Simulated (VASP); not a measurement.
# SiS2 in VASP: single point with PBE

Aim: the single point of SiS2 with PBE.

Program: VASP 6.6.1. These are calculated values, not measurements. Logs are shortened: lines on timing, memory, paths and dates and some standing lists are left out, and cuts for length are marked.

**1. The cell of the first run**

The cell holds a sheet with vacuum, 3 atoms: a = 3.300 Å, b = 3.300 Å, c = 29.090 Å, α = 90.00°, β = 90.00°, γ = 120.00°.

**2. Single point, PBE, non-collinear spin, zero start, spin-orbit coupling**

INCAR

```
ALGO = Normal
DIPOL = 0.5 0.5 0.292
EDIFF = 1E-6
ENCUT = 400
GGA = PE
GGA_COMPAT = F
IDIPOL = 3
ISIF = 2
ISMEAR = 0
LASPH = T
LCHARG = F
LDIPOL = T
LORBIT = 11
LORBMOM = T
LREAL = F
LSORBIT = T
LWAVE = F
MAGMOM = 0 0 0 0 0 0 0 0 0
NBANDS = 29
NELM = 200
NELMDL = -8
PREC = Accurate
SIGMA = 0.02
```

KPOINTS

```
k-points
0
Gamma
  12 12 1
```

POSCAR

```
SiS2
1.0
    3.3004174699     -0.0000000031      0.0000000000
   -1.6502087323      2.8582453735      0.0000000000
    0.0000000000      0.0000000000     29.0895381256
Si S
1 2
Direct
    0.0000000000      0.0000000000      0.2924072374
    0.6666666667      0.3333333333      0.2469050780
    0.3333333333      0.6666666667      0.3379093967
```

Potentials or basis: VASP PAW PBE potentials, release 64 (Si, S).

Run with:

```bash
$ cat potpaw_PBE.64/Si/POTCAR potpaw_PBE.64/S/POTCAR > POTCAR
$ mpirun -np 1 vasp_ncl > vasp.out
```

OUTCAR:

```text
EDIFF = 1E-6
   ENCUT = 400
   GGA = PE
   ISIF = 2
   ISMEAR = 0
   LASPH = T
   LORBIT = 11
   LREAL = F
   LSORBIT = T
   NELM = 200
   NELMDL = -8
   PREC = Accurate

 ion  position               nearest neighbor table
   1  0.000  0.000  0.292-   3 2.32   3 2.32   3 2.32   2 2.32   2 2.32   2 2.32
   2  0.667  0.333  0.247-   1 2.32   1 2.32   1 2.32
   3  0.333  0.667  0.338-   1 2.32   1 2.32   1 2.32

  LATTYP: Found a hexagonal cell.
 ALAT       =     3.3004174699
 C/A-ratio  =     8.8138965421

  Lattice vectors:

 A1 = (   3.3004174699,  -0.0000000031,   0.0000000000)
 A2 = (  -1.6502087323,   2.8582453735,   0.0000000000)
 A3 = (   0.0000000000,   0.0000000000,  29.0895381256)

Analysis of symmetry for initial positions (statically):
=====================================================================
 Subroutine PRICEL returns:
 Original cell was already a primitive cell.

 Routine SETGRP: Setting up the symmetry group for a
 hexagonal supercell.

 Subroutine GETGRP returns: Found 12 space group operations
 (whereof  6 operations were pure point group operations)
 out of a pool of 24 trial point group operations.

The static configuration has the point symmetry C_3v.
 The point group associated with its full space group is D_3d.

Analysis of symmetry for dynamics (positions and initial velocities):
=====================================================================
 Subroutine PRICEL returns:
 Original cell was already a primitive cell.

 Routine SETGRP: Setting up the symmetry group for a
 hexagonal supercell.

 Subroutine GETGRP returns: Found 12 space group operations
 (whereof  6 operations were pure point group operations)
 out of a pool of 24 trial point group operations.

The dynamic configuration has the point symmetry C_3v.
 The point group associated with its full space group is D_3d.

Analysis of structural, dynamic, and magnetic symmetry:
=====================================================================
 Subroutine PRICEL returns:
 Original cell was already a primitive cell.

 Routine SETGRP: Setting up the symmetry group for a
 hexagonal supercell.

 Subroutine GETGRP returns: Found 12 space group operations
 (whereof  6 operations were pure point group operations)
 out of a pool of 24 trial point group operations.

The overall configuration has the point symmetry C_3v.
 The point group associated with its full space group is D_3d.

 Subroutine INISYM returns: Found 12 space group operations
 (whereof  6 operations are pure point group operations),
 and found     1 'primitive' translations

----------------------------------------------------------------------------------------

                                     Primitive cell

  volume of cell :     274.4133

  direct lattice vectors                    reciprocal lattice vectors
     3.300417470 -0.000000003  0.000000000     0.302991973  0.174932497  0.000000000
    -1.650208732  2.858245373  0.000000000     0.000000000  0.349864994  0.000000000
     0.000000000  0.000000000 29.089538126     0.000000000  0.000000000  0.034376620

  length of vectors
     3.300417470  3.300417470 29.089538126     0.349864994  0.349864994  0.034376620

  position of ions in fractional coordinates (direct lattice)
     0.000000000  0.000000000  0.292407237
     0.666666667  0.333333333  0.246905078
     0.333333333  0.666666667  0.337909397

  ion indices of the primitive-cell ions
   primitive index   ion index
                 1           1
                 2           2
                 3           3

----------------------------------------------------------------------------------------

 KPOINTS: k-points

Automatic generation of k-mesh.
 Grid dimensions read from file:
 generate k-points for:   12   12    1

 Generating k-lattice:

  Cartesian coordinates                     Fractional coordinates (reciprocal lattice)
     0.025249331  0.014577708  0.000000000     0.083333333  0.000000000  0.000000000
     0.000000000  0.029155416  0.000000000     0.000000000  0.083333333  0.000000000
     0.000000000  0.000000000  0.034376620     0.000000000  0.000000000  1.000000000

  Length of vectors
     0.029155416  0.029155416  0.034376620

  Shift w.r.t. Gamma in fractional coordinates (k-lattice)
     0.000000000  0.000000000  0.000000000

 Subroutine IBZKPT returns following result:
 ===========================================

 Found     19 irreducible k-points:

 Following reciprocal coordinates:
            Coordinates               Weight
  0.000000  0.000000  0.000000      1.000000
  0.083333  0.000000  0.000000      6.000000
  0.166667  0.000000  0.000000      6.000000
  0.250000  0.000000  0.000000      6.000000
  0.333333  0.000000  0.000000      6.000000
[... 40 lines left out ...]
   POTIM  = 0.5000    time-step for ionic-motion
   TEBEG  =    0.0;   TEEND  =   0.0 temperature during run
   PSTRESS=    0.0 pullay stress
   NELECT =      16.0000    total number of electrons
   NUPDOWN=      -1.0000    fix difference up-down
   EMIN   =  10.00;   EMAX   =-10.00  energy-range for DOS
   EFERMI =   0.00;   METHOD = LEGACY
   ISMEAR =     0;   SIGMA  =   0.02  broadening in eV -4-tet -1-fermi 0-gaus
   EFERMI_NEDOS =   21; number of points for ismear=-14 and -15
   IALGO  =     38    algorithm
   IMIX   =      4    mixing-type and parameters
     AMIX     =   0.40;   BMIX     =  1.00
     AMIX_MAG =   1.60;   BMIX_MAG =  1.00
  volume/ion in A,a.u.               =      91.47       617.28
  Fermi-wavevector in a.u.,A,eV,Ry     =   0.634814  1.199624  5.482994  0.402989
  Thomas-Fermi vector in A             =   1.698936
   LORBIT       =     11    0 simple, 1 ext, 2 COOP (PROOUT), +10 PAW based schemes
   GGA     = PE    functional components
   LHFCALC =     F    Hartree Fock is set to
   AEXX    =    0.0000 exact exchange contribution
   IVDW    =     0    specifies the selected vdW correction
   LEPSILON=     F    determine dielectric tensor
   LRPA    =     F    only Hartree local field effects (RPA)
 Gauss-broadening in eV      SIGMA  =   0.02
  energy-cutoff  :      400.00
  volume of cell :      274.41
 maximum number of plane-waves:     10174
 NGX is ok and might be reduce to    24
   NGX = 11   NGY = 11   NGZ = 95

 number of electron      16.0000000 magnetization       0.0000000      0.0000000      0.0000000

 dipolmoment           0.000000      0.000000     -0.000010 electrons x Angstroem

 number of electron      15.9999998 magnetization      -0.0000000     -0.0000000     -0.0000000

 dipolmoment           0.000000      0.000000      0.000002 electrons x Angstroem

 Free energy of the ion-electron system (eV)
  ---------------------------------------------------
  ext. energy  EPLUGINS =         0.00000000
  ---------------------------------------------------
  free energy    TOTEN  =       -15.32212216 eV

  energy without entropy =      -15.32212216  energy(sigma->0) =      -15.32212216

 E-fermi :  -4.0109     XC(G=0):  -2.3041

 val. band max:       -4.1765782545   @ k =   0.1667   0.0000   0.0000
 cond. band min:      -2.7714506264   @ k =   0.5000   0.0000   0.0000
 fundamental gap:      1.4051276281
 Fermi energy:        -4.0108876342

 k-point     1 :       0.0000    0.0000    0.0000
  band No.  band energies     occupation
      1     -19.3427      1.00000
      2     -19.3427      1.00000
      3     -16.7649      1.00000
      4     -16.7649      1.00000
      5      -9.5843      1.00000
      6      -9.5843      1.00000
[... 578 lines left out ...]
     27       5.3147      0.00000
     28       5.3153      0.00000
 [bands above 28 left out]

------------------------ aborting loop because EDIFF is reached ----------------------------------------

 vacuum level on the upper side and lower side of the slab       (xc-potential included)         0.000         0.000

  FORCE on cell =-STRESS in cart. coord.  units (eV):
  Direction    XX          YY          ZZ          XY          YZ          ZX
  --------------------------------------------------------------------------------------
  -------------------------------------------------------------------------------------
  Total       -0.0728709     -0.0728709     -0.0627703      0.0000000      0.0000000     -0.0000000
  in kB       -0.4254606     -0.4254606     -0.3664880      0.0000000      0.0000000     -0.0000000
  external PRESSURE =      -0.4058031 kB  Pullay stress =       0.0000000 kB

 VOLUME and BASIS-vectors are now :
 -----------------------------------------------------------------------------
  energy-cutoff  :      400.00
  volume of cell :      274.41
      direct lattice vectors                 reciprocal lattice vectors
     3.300417470 -0.000000003  0.000000000     0.302991973  0.174932497  0.000000000
    -1.650208732  2.858245373  0.000000000     0.000000000  0.349864994  0.000000000
     0.000000000  0.000000000 29.089538126     0.000000000  0.000000000  0.034376620

 POSITION                                       TOTAL-FORCE (eV/Angst)
 -----------------------------------------------------------------------------------
      0.00000      0.00000      8.50599        -0.000000      0.000000      0.000000
      1.65021      0.95275      7.18235        -0.000000      0.000000      0.016843
      0.00000      1.90550      9.82963         0.000000      0.000000     -0.016843
 -----------------------------------------------------------------------------------
    total drift:                                0.000000     -0.000000      0.000001

  FREE ENERGIE OF THE ION-ELECTRON SYSTEM (eV)
  ---------------------------------------------------
  free  energy   TOTEN  =       -15.3221221648 eV

  energy  without entropy=      -15.3221221648  energy(sigma->0) =      -15.32212216

 vacuum level on the upper side and lower side of the slab         2.283         2.283

 orbital moment (x)

 # of ion     p       tot
 --------------------------------
  1        -0.000  -0.000
  2        -0.000  -0.000
  3        -0.000  -0.000
 --------------------------------
           -0.000  -0.000

 orbital moment (y)

 # of ion     p       tot
 --------------------------------
  1         0.000   0.000
  2         0.000   0.000
  3         0.000   0.000
 --------------------------------
            0.000   0.000

 orbital moment (z)

 # of ion     p       tot
 --------------------------------
  1         0.000   0.000
  2        -0.000  -0.000
  3        -0.000  -0.000
 --------------------------------
           -0.000  -0.000

 Spin-Orbit-Coupling matrix elements

 Ion:    1  E_soc:     -0.0002408
 l=   1
     0.0000000    -0.0000405    -0.0000395
    -0.0000405     0.0000000    -0.0000405
    -0.0000395    -0.0000405     0.0000000
 l=   2
     0.0000000     0.0000000     0.0000000     0.0000000     0.0000000
     0.0000000     0.0000000     0.0000000     0.0000000     0.0000000
     0.0000000     0.0000000     0.0000000     0.0000000     0.0000000
     0.0000000     0.0000000     0.0000000     0.0000000     0.0000000
     0.0000000     0.0000000     0.0000000     0.0000000     0.0000000
 l=   3
     0.0000000     0.0000000     0.0000000     0.0000000     0.0000000     0.0000000     0.0000000
     0.0000000     0.0000000     0.0000000     0.0000000     0.0000000     0.0000000     0.0000000
     0.0000000     0.0000000     0.0000000     0.0000000     0.0000000     0.0000000     0.0000000
     0.0000000     0.0000000     0.0000000     0.0000000     0.0000000     0.0000000     0.0000000
[... 29 lines left out ...]
 l=   2
     0.0000000     0.0000000     0.0000000     0.0000000     0.0000000
     0.0000000     0.0000000     0.0000000     0.0000000     0.0000000
     0.0000000     0.0000000     0.0000000     0.0000000     0.0000000
     0.0000000     0.0000000     0.0000000     0.0000000     0.0000000
     0.0000000     0.0000000     0.0000000     0.0000000     0.0000000
 l=   3
     0.0000000     0.0000000     0.0000000     0.0000000     0.0000000     0.0000000     0.0000000
     0.0000000     0.0000000     0.0000000     0.0000000     0.0000000     0.0000000     0.0000000
     0.0000000     0.0000000     0.0000000     0.0000000     0.0000000     0.0000000     0.0000000
     0.0000000     0.0000000     0.0000000     0.0000000     0.0000000     0.0000000     0.0000000
     0.0000000     0.0000000     0.0000000     0.0000000     0.0000000     0.0000000     0.0000000
     0.0000000     0.0000000     0.0000000     0.0000000     0.0000000     0.0000000     0.0000000
     0.0000000     0.0000000     0.0000000     0.0000000     0.0000000     0.0000000     0.0000000

 total charge

# of ion       s       p       d       tot
------------------------------------------
    1        0.662   0.780   0.000   1.442
    2        1.356   2.383   0.000   3.739
    3        1.356   2.383   0.000   3.739
--------------------------------------------------
tot          3.374   5.546   0.000   8.921

 magnetization (x)

# of ion       s       p       d       tot
------------------------------------------
    1        0.000   0.000   0.000   0.000
    2        0.000  -0.000   0.000  -0.000
    3        0.000   0.000   0.000   0.000
--------------------------------------------------
tot          0.000  -0.000   0.000  -0.000

 magnetization (y)

# of ion       s       p       d       tot
------------------------------------------
    1        0.000  -0.000   0.000  -0.000
    2       -0.000  -0.000   0.000  -0.000
    3       -0.000  -0.000   0.000  -0.000
--------------------------------------------------
tot         -0.000  -0.000   0.000  -0.000

 magnetization (z)

# of ion       s       p       d       tot
------------------------------------------
    1        0.000   0.000   0.000   0.000
    2       -0.000   0.000   0.000   0.000
    3        0.000   0.000   0.000   0.000
--------------------------------------------------
tot          0.000   0.000   0.000   0.000
```

Wall time 5.3 min (1 thread of Intel Xeon Platinum 8559C (Emerald Rapids), shared host); peak memory 0.84 GiB.

Results:

- Free energy: -15.3221 eV
- Largest force: 0.017 eV/Å
- Net moment: 0.00 μB per cell
- Valence electrons inside the program's atomic spheres: Si 1.44; S 3.74

Forces on the atoms (eV/Å):
```
Si   0.000  0.000  0.000
S    0.000  0.000  0.017
S    0.000  0.000 -0.017
```

Moments on the atoms (μB; x, y, z):
```
Si  0.00 0.00 0.00
S   0.00 0.00 0.00
S   0.00 0.00 0.00
```
